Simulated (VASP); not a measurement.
## VMo2Se4: single point with r2SCAN

VMo2Se4:

```xyz
7
Lattice="0.0000 3.3630 0.0000 6.1825 0.0000 0.0000 -2.7834 1.6815 -6.0562" Properties=species:S:1:pos:R:3 pbc="T T T"
Se    5.2755    1.6815   -1.6049
Se   -1.8764    3.3630   -4.4513
Se    2.1866    3.3630   -1.2863
Se    1.2125    1.6815   -4.7699
V     0.0000    0.0000    0.0000
Mo    2.9107    1.6815   -2.9542
Mo    0.4884    3.3630   -3.1020
```

```
Program             : VASP 6.6.1
Task                : single point
Functional          : r2SCAN
Potentials or basis : VASP PAW PBE potentials, release 64 (Se, V_sv, Mo_sv)
Cutoff              : 520 eV
k mesh              : 6 × 3 × 6
Occupations         : fermi-dirac, width 0.1 eV
Spin                : no spin polarisation
```

The pressure is 2.3 GPa. The largest force is 0.847 eV/Å and the band gap on the k mesh is zero (an odd number of electrons rules out a gap without spin polarisation).

Forces on the atoms (eV/Å):
```
Se  -0.531  0.000 -0.194
Se   0.531  0.000  0.194
Se  -0.324  0.000  0.601
Se   0.324  0.000 -0.601
V    0.000  0.000  0.000
Mo  -0.840  0.000 -0.110
Mo   0.840  0.000  0.110
```

Stress tensor (GPa, compression positive):
```
 1.88  0.00 -0.78
 0.00  0.45  0.00
-0.78  0.00  4.68
```

Levels at points of the mesh, in eV from the Fermi level:
```tsv
k point	band 30	band 31	band 32	band 33	band 34	band 35	band 36	band 37
(0.00, 0.00, 0.00)	-1.19	-0.97	-0.78	-0.71	-0.13	0.78	0.97	1.18
(0.50, 0.00, 0.00)	-1.69	-0.58	0.02	0.20	0.95	1.07	1.14	1.26
(0.00, 0.00, 0.50)	-1.06	-0.72	-0.59	-0.34	-0.06	0.21	0.95	1.22
```

It took 7.5 min on 1 thread of AMD EPYC 9R45 96-Core Processor (Zen 5), with other jobs on the host, peak memory 0.36 GiB.

Caveat: the PAW data sets were made with another functional, which shifts forces and pressure a little; an odd number of electrons without spin polarisation forces a metal; a magnetic or distorted state may lie lower; the run has no spin polarisation. With open d or f shells a metallic result of r2SCAN can be an artefact of self-interaction; +U or a hybrid may open a gap.
